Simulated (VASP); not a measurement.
# InSb (Imm2) in VASP: notebook

Runs on InSb. Level: r2SCAN. Tasks: single point.

Everything below comes from runs of VASP 6.6.1. Logs are shortened: lines on timing, memory, paths and dates and some standing lists are left out, and cuts for length are marked.

### 1 The cell of the first run

Symmetry: Imm2, No. 44, orthorhombic system. The conventional cell has a = 4.609 Å, b = 4.683 Å, c = 6.622 Å, α = 90.00°, β = 90.00°, γ = 90.00°. In (site symmetry mm2) has 4 Sb at 2.85 to 2.86 Å within 3.8 Å. Within 3.8 Å of Sb (site symmetry mm2) lie 4 In at 2.85 to 2.86 Å.

### 2 Single point, r2SCAN (strained cell)

POSCAR reads:

```
InSb
1.0
   -0.0262273247      3.2849724130      3.3111997376
    3.2849724130     -0.0262273247      3.3111997376
    3.2587450883      3.2587450883      0.0000000000
In Sb
1 1
Direct
   -0.0012502684     -0.0012502684      0.0012502684
    0.2512502684      0.2512502684      0.2487497316
```

INCAR.step1 reads:

```
SYSTEM = InSb
PREC = Accurate ; ENCUT = 550
ISMEAR = 0 ; SIGMA = 0.1
LREAL = .False. ; LASPH = .True.
NELM = 120 ; NBANDS = 16
GGA = PE ; ALGO = Normal
EDIFF = 1E-5 ; LWAVE = .True.
LCHARG = .False. ; GGA_COMPAT = .False.
```

INCAR.step2 reads:

```
SYSTEM = InSb
PREC = Accurate ; ENCUT = 550
EDIFF = 1E-6 ; ISMEAR = 0
SIGMA = 0.1 ; LREAL = .False.
LASPH = .True. ; NELM = 120
ALGO = Normal ; ISIF = 2
LWAVE = .False. ; LCHARG = .False.
METAGGA = R2SCAN ; LMIXTAU = .True.
NBANDS = 16 ; ISTART = 1
GGA_COMPAT = .False.
```

KPOINTS reads:

```
regular mesh
0
Gamma
  10 10 10
  0 0 0
```

Potentials or basis: VASP PAW PBE potentials, release 64 (In_d, Sb).

Started as:

```sh
cat potpaw_PBE.64/In_d/POTCAR potpaw_PBE.64/Sb/POTCAR > POTCAR
cp INCAR.step1 INCAR
mpirun -np 1 vasp_std > vasp.out
cp INCAR.step2 INCAR
mpirun -np 1 vasp_std > vasp.out
```

OUTCAR:

```text
SYSTEM = InSb
   PREC = Accurate
   ENCUT = 550
   EDIFF = 1E-6
   ISMEAR = 0
   LREAL = .False.
   LASPH = .True.
   NELM = 120
   ISIF = 2
   METAGGA = R2SCAN
   ISTART = 1

 ion  position               nearest neighbor table
   1  0.999  0.999  0.001-   2 2.85   2 2.85   2 2.86   2 2.86
   2  0.251  0.251  0.249-   1 2.85   1 2.85   1 2.86   1 2.86

  LATTYP: Found a body centered orthorhombic cell.
 ALAT       =     4.6085615002
 B/A-ratio  =     1.0160965795
 C/A-ratio  =     1.4369775634

  Lattice vectors:

 A1 = (   0.0262273247,  -3.2849724130,  -3.3111997376)
 A2 = (  -0.0262273247,   3.2849724130,  -3.3111997376)
 A3 = (   3.2849724130,  -0.0262273247,   3.3111997376)

Analysis of symmetry for initial positions (statically):
=====================================================================
 Subroutine PRICEL returns:
 Original cell was already a primitive cell.

 Routine SETGRP: Setting up the symmetry group for a
 body centered orthorhombic supercell.

 Subroutine GETGRP returns: Found  4 space group operations
 (whereof  4 operations were pure point group operations)
 out of a pool of  8 trial point group operations.

The static configuration has the point symmetry C_2v.

Analysis of symmetry for dynamics (positions and initial velocities):
=====================================================================
 Subroutine PRICEL returns:
 Original cell was already a primitive cell.

 Routine SETGRP: Setting up the symmetry group for a
 body centered orthorhombic supercell.

 Subroutine GETGRP returns: Found  4 space group operations
 (whereof  4 operations were pure point group operations)
 out of a pool of  8 trial point group operations.

The dynamic configuration has the point symmetry C_2v.

 Subroutine INISYM returns: Found  4 space group operations
 (whereof  4 operations are pure point group operations),
 and found     1 'primitive' translations

----------------------------------------------------------------------------------------

                                     Primitive cell

  volume of cell :      71.4580

  direct lattice vectors                    reciprocal lattice vectors
    -0.026227325  3.284972413  3.311199738    -0.151002670  0.151002670  0.151002670
     3.284972413 -0.026227325  3.311199738     0.151002670 -0.151002670  0.151002670
     3.258745088  3.258745088  0.000000000     0.153433296  0.153433296 -0.151002670

  length of vectors
     4.664308666  4.664308666  4.608561500     0.261544296  0.261544296  0.264358391

  position of ions in fractional coordinates (direct lattice)
     0.998749732  0.998749732  0.001250268
     0.251250268  0.251250268  0.248749732

  ion indices of the primitive-cell ions
   primitive index   ion index
                 1           1
                 2           2

----------------------------------------------------------------------------------------

 KPOINTS: regular mesh

Automatic generation of k-mesh.
 Grid dimensions read from file:
 generate k-points for:   10   10   10

 Generating k-lattice:

  Cartesian coordinates                     Fractional coordinates (reciprocal lattice)
    -0.015100267  0.015100267  0.015100267     0.100000000  0.000000000  0.000000000
     0.015100267 -0.015100267  0.015100267     0.000000000  0.100000000  0.000000000
     0.015343330  0.015343330 -0.015100267     0.000000000  0.000000000  0.100000000

  Length of vectors
     0.026154430  0.026154430  0.026435839

  Shift w.r.t. Gamma in fractional coordinates (k-lattice)
     0.000000000  0.000000000  0.000000000

 Subroutine IBZKPT returns following result:
 ===========================================

 Found    171 irreducible k-points:

 Following reciprocal coordinates:
            Coordinates               Weight
  0.000000  0.000000  0.000000      1.000000
  0.100000  0.000000  0.000000      4.000000
  0.200000  0.000000  0.000000      4.000000
  0.300000  0.000000  0.000000      4.000000
  0.400000  0.000000  0.000000      4.000000
  0.500000  0.000000  0.000000      2.000000
[... 16 lines left out ...]
  0.300000  0.300000  0.000000      2.000000
  0.400000  0.300000  0.000000      4.000000
 [... further k-points ...]
   k-points           NKPTS =    171   k-points in BZ     NKDIM =    171   number of bands    NBANDS=     16
   number of dos      NEDOS =    301   number of ions     NIONS =      2
   total plane-waves  NPLWV =  46656
   dimension x,y,z NGX =    36 NGY =   36 NGZ =   36
   dimension x,y,z NGXF=    72 NGYF=   72 NGZF=   72
   ions per type =               1   1
   NGX,Y,Z   is equivalent  to a cutoff of  12.83, 12.83, 12.99 a.u.
   NGXF,Y,Z  is equivalent  to a cutoff of  25.66, 25.66, 25.97 a.u.
 SYSTEM =  InSb
   PREC   = accura    normal or accurate (medium, high low for compatibility)
   ISTART =      1    job   : 0-new  1-cont  2-samecut
   ICHARG =      0    charge: 1-file 2-atom 10-const
   ISPIN  =      1    spin polarized calculation?
[... 28 lines left out ...]
  Thomas-Fermi vector in A             =   2.168178
   LORBIT       =      0    0 simple, 1 ext, 2 COOP (PROOUT), +10 PAW based schemes
   METAGGA = R2SCAN    functional components
   LHFCALC =     F    Hartree Fock is set to
   AEXX    =    0.0000 exact exchange contribution
   IVDW    =     0    specifies the selected vdW correction
   LEPSILON=     F    determine dielectric tensor
   LRPA    =     F    only Hartree local field effects (RPA)
 non-spin polarized calculation
 Gauss-broadening in eV      SIGMA  =   0.10
  energy-cutoff  :      550.00
  volume of cell :       71.46
 maximum number of plane-waves:      2120
   NGX = 17   NGY = 17   NGZ = 17

 number of electron      18.0000002 magnetization

 Free energy of the ion-electron system (eV)
  ---------------------------------------------------
  ext. energy  EPLUGINS =         0.00000000
  ---------------------------------------------------
  free energy    TOTEN  =       -48.76458690 eV

  energy without entropy =      -48.76439894  energy(sigma->0) =      -48.76449292

 E-fermi :   4.4672     XC(G=0):  -9.0213

 val. band max:        4.3967342556   @ k =   0.0000   0.0000   0.0000
 cond. band min:       4.4727705262   @ k =   0.0000   0.0000   0.0000
 fundamental gap:      0.0760362706
 Fermi energy:         4.4672423334

 k-point     1 :       0.0000    0.0000    0.0000
  band No.  band energies     occupation
      1     -10.5930      2.00000
      2     -10.5920      2.00000
      3     -10.5905      2.00000
      4     -10.5052      2.00000
      5     -10.5038      2.00000
      6      -6.3989      2.00000
[... 8 lines left out ...]
     15      12.9495      0.00000
     16      13.0709      0.00000

 k-point     2 :       0.1000    0.0000    0.0000
  band No.  band energies     occupation
      1     -10.5955      2.00000
      2     -10.5901      2.00000
      3     -10.5900      2.00000
      4     -10.5053      2.00000
      5     -10.5039      2.00000
      6      -6.3106      2.00000
[... 8 lines left out ...]
     15      12.3772      0.00000
     16      12.5068      0.00000

 k-point     3 :       0.2000    0.0000    0.0000
  band No.  band energies     occupation
      1     -10.6054      2.00000
      2     -10.5854      2.00000
      3     -10.5854      2.00000
      4     -10.5053      2.00000
      5     -10.5040      2.00000
      6      -6.0565      2.00000
[... 8 lines left out ...]
     15      11.9922      0.00000
     16      12.1277      0.00000

 k-point     4 :       0.3000    0.0000    0.0000
  band No.  band energies     occupation
      1     -10.6176      2.00000
      2     -10.5800      2.00000
      3     -10.5799      2.00000
      4     -10.5049      2.00000
      5     -10.5037      2.00000
      6      -5.6786      2.00000
[... 8 lines left out ...]
     15      12.2343      0.00000
     16      12.3705      0.00000
[... 324 lines left out ...]
 k-point    22 :      -0.2000    0.2000    0.0000
  band No.  band energies     occupation
      1     -10.6228      2.00000
      2     -10.5780      2.00000
      3     -10.5748      2.00000
      4     -10.5072      2.00000
      5     -10.5031      2.00000
      6      -5.5464      2.00000
[... 8 lines left out ...]
     15      13.0484      0.00000
     16      13.5103      0.00000

 k-point    23 :       0.3000    0.3000    0.0000
  band No.  band energies     occupation
      1     -10.6407      2.00000
      2     -10.5667      2.00000
      3     -10.5642      2.00000
      4     -10.5135      2.00000
      5     -10.4997      2.00000
      6      -5.4080      2.00000
[... 8 lines left out ...]
     15      13.9902      0.00000
     16      14.3814      0.00000

 k-point    24 :       0.4000    0.3000    0.0000
  band No.  band energies     occupation
      1     -10.6487      2.00000
      2     -10.5619      2.00000
      3     -10.5599      2.00000
      4     -10.5150      2.00000
      5     -10.4990      2.00000
      6      -5.0768      2.00000
[... 8 lines left out ...]
     15      14.4395      0.00000
     16      14.7771      0.00000

 [... further k-points ...]

------------------------ aborting loop because EDIFF is reached ----------------------------------------

  FORCE on cell =-STRESS in cart. coord.  units (eV):
  Direction    XX          YY          ZZ          XY          YZ          ZX
  --------------------------------------------------------------------------------------
  -------------------------------------------------------------------------------------
  Total       -0.2250269     -0.2250269     -0.3344142      0.2063720      0.0000000      0.0000000
  in kB       -5.0453793     -5.0453793     -7.4979772      4.6271139      0.0000000      0.0000000
  external PRESSURE =      -5.8629119 kB  Pullay stress =       0.0000000 kB

 VOLUME and BASIS-vectors are now :
 -----------------------------------------------------------------------------
  energy-cutoff  :      550.00
  volume of cell :       71.46
      direct lattice vectors                 reciprocal lattice vectors
    -0.026227325  3.284972413  3.311199738    -0.151002670  0.151002670  0.151002670
     3.284972413 -0.026227325  3.311199738     0.151002670 -0.151002670  0.151002670
     3.258745088  3.258745088  0.000000000     0.153433296  0.153433296 -0.151002670

 POSITION                                       TOTAL-FORCE (eV/Angst)
 -----------------------------------------------------------------------------------
      3.25875      3.25875      6.61412        -0.000000     -0.000000     -0.000185
      1.62937      1.62937      1.66388         0.000000      0.000000      0.000185
 -----------------------------------------------------------------------------------
    total drift:                               -0.000000     -0.000000      0.000440

  FREE ENERGIE OF THE ION-ELECTRON SYSTEM (eV)
  ---------------------------------------------------
  free  energy   TOTEN  =       -48.7645869037 eV

  energy  without entropy=      -48.7643989395  energy(sigma->0) =      -48.76449292
```

Run time: 18 min. Hardware: 1 thread of Oxide Virtual Turin-like, shared host; peak memory 0.35 GiB.

What came out:

```
Free energy            : -48.7646 eV
Pressure               : -0.6 GPa
Band gap on the k mesh : 0.08 eV
```

Stress tensor (GPa, compression positive):
```
-0.50  0.46  0.00
 0.46 -0.50  0.00
 0.00  0.00 -0.75
```

Caveat: the cell differs from its parent crystal (strained cell); semilocal functionals underestimate gaps, and a narrow one can read as zero; the PAW data sets were made with another functional, which shifts forces and pressure a little; spin-orbit coupling is left out, which moves the levels of the heavy elements.

### 3 Single point, r2SCAN (strained cell)

POSCAR reads:

```
InSb
1.0
   -0.0264861241      3.2847136135      3.3111997376
    3.2847136135     -0.0264861241      3.3111997376
    3.2582274894      3.2582274894      0.0000000000
In Sb
1 1
Direct
   -0.0012502684     -0.0012502684      0.0012502684
    0.2512502684      0.2512502684      0.2487497316
```

INCAR.step1 reads:

```
PREC     = Accurate       # precision mode
ENCUT    = 550            # plane-wave cutoff, eV
ISMEAR   = 0              # smearing method
SIGMA    = 0.1            # smearing width, eV
LREAL    = F              # projectors in reciprocal space
LASPH    = T              # aspherical terms in the spheres
NELM     = 120            # most SCF steps
NBANDS   = 16             # bands
GGA      = PE             # functional
ALGO     = Normal         # electronic algorithm
EDIFF    = 1E-5           # SCF threshold, eV
LWAVE    = T              # write WAVECAR
LCHARG   = F              # write CHGCAR
GGA_COMPAT= F
```

INCAR.step2 reads:

```
PREC     = Accurate       # precision mode
ENCUT    = 550            # plane-wave cutoff, eV
EDIFF    = 1E-6           # SCF threshold, eV
ISMEAR   = 0              # smearing method
SIGMA    = 0.1            # smearing width, eV
LREAL    = F              # projectors in reciprocal space
LASPH    = T              # aspherical terms in the spheres
NELM     = 120            # most SCF steps
ALGO     = Normal         # electronic algorithm
ISIF     = 2              # what is computed and relaxed
LWAVE    = F              # write WAVECAR
LCHARG   = F              # write CHGCAR
METAGGA  = R2SCAN         # meta-GGA
LMIXTAU  = T            
NBANDS   = 16             # bands
ISTART   = 1            
GGA_COMPAT= F
```

KPOINTS reads:

```
Automatic mesh
0
Gamma
  10 10 10
```

Potentials or basis: VASP PAW PBE potentials, release 64 (In_d, Sb).

Started as:

```sh
cat potpaw_PBE.64/In_d/POTCAR potpaw_PBE.64/Sb/POTCAR > POTCAR
cp INCAR.step1 INCAR
mpirun -np 1 vasp_std > vasp.out
cp INCAR.step2 INCAR
mpirun -np 1 vasp_std > vasp.out
```

Run time: 17 min. Hardware: 1 thread of Oxide Virtual Turin-like, shared host; peak memory 0.35 GiB.

It converged, with:

```yaml
Free_energy: -48.7646 eV
Pressure: -0.6 GPa
Band_gap_on_the_k_mesh: 0.08 eV
```

Stress tensor (GPa, compression positive):
```
-0.50  0.47  0.00
 0.47 -0.50  0.00
 0.00  0.00 -0.74
```

Levels at points of the mesh, in eV from the valence-band top:
```
           k point  band 7  band 8  band 9  band 10  band 11  band 12
(0.00, 0.00, 0.00)   -0.08   -0.03    0.00     0.08     3.16     3.25
(0.50, 0.00, 0.00)   -5.55   -0.98   -0.88     0.81     4.10     4.16
(0.50, 0.50, 0.00)   -5.87   -2.23   -2.08     1.54     1.77     8.40
(0.00, 0.00, 0.50)   -5.52   -1.00   -0.99     0.68     4.06     4.08
(0.50, 0.00, 0.50)   -5.83   -2.20   -2.19     1.56     1.65     8.42
```

Caveat: the cell differs from its parent crystal (strained cell); semilocal functionals underestimate gaps, and a narrow one can read as zero; the PAW data sets were made with another functional, which shifts forces and pressure a little; spin-orbit coupling is left out, which moves the levels of the heavy elements.

### 4 Single point, r2SCAN

POSCAR is that of step 3.

INCAR.step1 reads:

```
PREC = Accurate ; ENCUT = 550
ISMEAR = 0 ; SIGMA = 0.01
LREAL = False ; LASPH = True
NELM = 120 ; NBANDS = 16
GGA = PE ; ALGO = Normal
EDIFF = 1E-5 ; LWAVE = True
LCHARG = False ; GGA_COMPAT = False
```

INCAR.step2 reads:

```
PREC = Accurate ; ENCUT = 550
EDIFF = 1E-6 ; ISMEAR = 0
SIGMA = 0.01 ; LREAL = False
LASPH = True ; NELM = 120
ALGO = Normal ; ISIF = 2
LWAVE = False ; LCHARG = True
METAGGA = R2SCAN ; LMIXTAU = True
LELF = True ; LVHAR = True
NBANDS = 16 ; ISTART = 1
GGA_COMPAT = False
```

KPOINTS is that of step 3.

Started as:

```sh
cat potpaw_PBE.64/In_d/POTCAR potpaw_PBE.64/Sb/POTCAR > POTCAR
cp INCAR.step1 INCAR
mpirun -np 1 vasp_std > vasp.out
cp INCAR.step2 INCAR
mpirun -np 1 vasp_std > vasp.out
```

It took 9.4 min on 1 thread of Oxide Virtual Turin-like, shared host; peak memory 0.35 GiB.

The run converged. Its results:

```yaml
Free_energy: -48.7645 eV
Pressure: -0.6 GPa
Band_gap_on_the_k_mesh: 0.08 eV
```

Forces in eV/Å, atoms in the order of the input:
```
In   0.000  0.000 -0.003
Sb   0.000  0.000  0.003
```

Stress tensor (GPa, compression positive):
```
-0.50  0.47  0.00
 0.47 -0.50  0.00
 0.00  0.00 -0.74
```

Levels at points of the mesh, in eV from the valence-band top:
```csv
k point,band 7,band 8,band 9,band 10,band 11,band 12
"(0.00, 0.00, 0.00)",-0.08,-0.03,0.00,0.08,3.17,3.25
"(0.50, 0.00, 0.00)",-5.55,-0.98,-0.88,0.81,4.10,4.16
"(0.50, 0.50, 0.00)",-5.87,-2.23,-2.08,1.54,1.77,8.40
"(0.00, 0.00, 0.50)",-5.52,-1.00,-0.99,0.68,4.06,4.08
"(0.50, 0.00, 0.50)",-5.83,-2.20,-2.19,1.56,1.65,8.42
```

Caveat: semilocal functionals underestimate gaps, and a narrow one can read as zero; the PAW data sets were made with another functional, which shifts forces and pressure a little; spin-orbit coupling is left out, which moves the levels of the heavy elements.

### 5 Single point, r2SCAN

POSCAR is that of step 4.

INCAR.step1 reads:

```
SYSTEM = InSb
PREC = Accurate
ENCUT = 550
ISMEAR = 0
SIGMA = 0.01
LREAL = .FALSE.
LASPH = .TRUE.
NELM = 120
NBANDS = 16
GGA = PE
ALGO = Normal
EDIFF = 1E-5
LWAVE = .TRUE.
LCHARG = .FALSE.
GGA_COMPAT = .FALSE.
```

INCAR.step2 reads:

```
SYSTEM = InSb
PREC = Accurate
ENCUT = 550
EDIFF = 1E-6
ISMEAR = 0
SIGMA = 0.01
LREAL = .FALSE.
LASPH = .TRUE.
NELM = 120
ALGO = Normal
ISIF = 2
LWAVE = .FALSE.
LCHARG = .FALSE.
METAGGA = R2SCAN
LMIXTAU = .TRUE.
NBANDS = 16
ISTART = 1
GGA_COMPAT = .FALSE.
```

KPOINTS reads:

```
regular mesh
0
G
  10 10 10
  0 0 0
```

Started as:

```sh
cat potpaw_PBE.64/In_d/POTCAR potpaw_PBE.64/Sb/POTCAR > POTCAR
cp INCAR.step1 INCAR
mpirun -np 1 vasp_std > vasp.out
cp INCAR.step2 INCAR
mpirun -np 1 vasp_std > vasp.out
```

Run time: 11 min. Hardware: 1 thread of Oxide Virtual Turin-like, shared host; peak memory 0.36 GiB.

The run converged. Its results:

```yaml
Free_energy: -48.7645 eV
Pressure: -0.6 GPa
Band_gap_on_the_k_mesh: 0.08 eV
```

Forces on the atoms (eV/Å):
```
In   0.000  0.000 -0.003
Sb   0.000  0.000  0.003
```

Stress tensor (GPa, compression positive):
```
-0.50  0.47  0.00
 0.47 -0.50  0.00
 0.00  0.00 -0.74
```

Levels at points of the mesh, in eV from the valence-band top:
| k point | band 6 | band 7 | band 8 | band 9 | band 10 | band 11 | band 12 | band 13 |
| --- | --- | --- | --- | --- | --- | --- | --- | --- |
| (0.00, 0.00, 0.00) | -10.80 | -0.08 | -0.03 | 0.00 | 0.08 | 3.17 | 3.25 | 3.29 |
| (0.50, 0.00, 0.00) | -9.50 | -5.55 | -0.98 | -0.88 | 0.81 | 4.10 | 4.16 | 6.52 |
| (0.50, 0.50, 0.00) | -8.90 | -5.87 | -2.23 | -2.08 | 1.54 | 1.77 | 8.40 | 8.47 |
| (0.00, 0.00, 0.50) | -9.45 | -5.52 | -1.00 | -0.99 | 0.68 | 4.06 | 4.08 | 6.45 |
| (0.50, 0.00, 0.50) | -8.88 | -5.83 | -2.20 | -2.19 | 1.56 | 1.65 | 8.42 | 8.42 |

Caveat: semilocal functionals underestimate gaps, and a narrow one can read as zero; the PAW data sets were made with another functional, which shifts forces and pressure a little; spin-orbit coupling is left out, which moves the levels of the heavy elements.

### 6 The runs side by side

| cell | smearing | gap on the mesh (eV) | pressure (GPa) |
| --- | --- | --- | --- |
| a = 4.664, b = 4.664, c = 4.609 Å, angles 60.4, 60.4, 60.3°, 2 atoms | gaussian 0.1 eV | 0.08 | -0.6 |
| a = 4.664, b = 4.664, c = 4.608 Å, angles 60.4, 60.4, 60.3°, 2 atoms | gaussian 0.1 eV | 0.08 | -0.6 |
| a = 4.664, b = 4.664, c = 4.608 Å, angles 60.4, 60.4, 60.3°, 2 atoms | gaussian 0.01 eV | 0.08 | -0.6 |

Alike in all rows: task single point; level r2SCAN; potentials or basis VASP PAW PBE potentials, release 64 (In_d, Sb); no spin polarisation; k mesh 10 × 10 × 10; cutoff (eV) 550.

Caveats: semilocal functionals underestimate gaps, and a narrow one can read as zero; the PAW data sets were made with another functional, which shifts forces and pressure a little; spin-orbit coupling is left out, which moves the levels of the heavy elements.

Absolute energies hang on the potentials; compare differences alone.
